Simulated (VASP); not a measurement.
**RbBr: electric field gradients with PBE**

Crystal: RbBr.

```xyz
2
Lattice="0.0000 3.4270 3.4270 3.4270 0.0000 3.4270 3.4270 3.4270 0.0000" Properties=species:S:1:pos:R:3 pbc="T T T"
Rb    0.0000    0.0000    0.0000
Br    3.4270    3.4270    3.4270
```

```yaml
Program: VASP 6.6.1
Task: electric field gradients
Functional: PBE
Potentials_or_basis: VASP PAW PBE potentials, release 64 (Rb_sv, Br)
Cutoff: 400 eV
k_mesh: 7 × 7 × 7
Occupations: fermi-dirac, width 0.02 eV
Spin: no spin polarisation
Dipole_correction: no
Further_INCAR_settings: ALGO = Normal; EDIFF = 1e-08; NBANDS = 15
```

```yaml
Pressure: 1.0 GPa
Band_gap_on_the_k_mesh: 4.36 eV
Largest_electric_field_gradient_by_atom: under 0.05 V/Å² on every atom
```

Levels at points of the mesh, in eV from the valence-band top:
```
           k point  band 6  band 7  band 8  band 9  band 10  band 11
(0.00, 0.00, 0.00)    0.00    0.00    0.00    4.36     7.28     7.28
```

It took 20 s on 1 thread of AMD EPYC 7R13 Processor (Zen 3), with other jobs on the host, peak memory 0.14 GiB.

Caveat: an odd mesh through Γ misses points on the zone boundary, where band edges can lie.
